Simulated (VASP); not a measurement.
Wanted: the native input for a VASP 6.6.1 run.

```
Task                   : single point
Functional             : PBEsol
Dispersion             : D3(BJ)
Potentials or basis    : VASP PAW PBE potentials, release 64 (S, W_sv, Se)
Cutoff                 : 400 eV
k mesh                 : 12 × 12 × 1
Occupations            : gaussian, width 0.04 eV
Spin                   : no spin polarisation
Dipole correction      : yes
Further INCAR settings : ALGO = Normal; EDIFF = 1e-06; NBANDS = 20; NELMDL = -8
```

The structure of WSeS (v_r2.b) lies in POSCAR:

```
WSeS
1.0
    3.1489956712      0.0000000000      0.0000000000
   -1.5744978356      2.7271102477      0.0000000000
    0.0000000000      0.0000000000     24.5200000000
S W Se
1 1 1
Direct
    0.6666666667      0.3333333333      0.5662573455
    0.3333333333      0.6666666667      0.6294245422
    0.6666666667      0.3333333333      0.6997931581
```

The input as run:

INCAR

```
PREC = Accurate
ENCUT = 400
EDIFF = 1E-6
ISMEAR = 0
SIGMA = 0.04
LREAL = False
LASPH = True
NELM = 120
ALGO = Normal
ISIF = 2
LWAVE = False
LCHARG = False
LDIPOL = True
IDIPOL = 3
DIPOL = 0.5 0.5 0.632
GGA = PS
IVDW = 12
NBANDS = 20
GGA_COMPAT = False
NELMDL = -8
```

KPOINTS

```
Automatic mesh
0
Gamma
  12 12 1
```

Potentials or basis: VASP PAW PBE potentials, release 64 (S, W_sv, Se).

Run with:

```sh
$ cat potpaw_PBE.64/S/POTCAR potpaw_PBE.64/W_sv/POTCAR potpaw_PBE.64/Se/POTCAR > POTCAR
$ mpirun -np 1 vasp_std > vasp.out
```

It gave:

- Largest force: 0.091 eV/Å
- Band gap on the k mesh: 1.75 eV, indirect (least direct gap 2.09 eV)
- Dispersion energy per atom: -0.278 eV

Caveat: the PAW data sets were made with another functional, which shifts forces and pressure a little; spin-orbit coupling is left out, which moves the levels of the heavy elements.

It took 59 s on 1 thread of AMD EPYC 9R45 96-Core Processor (Zen 5) (shared host), peak memory 0.29 GiB.
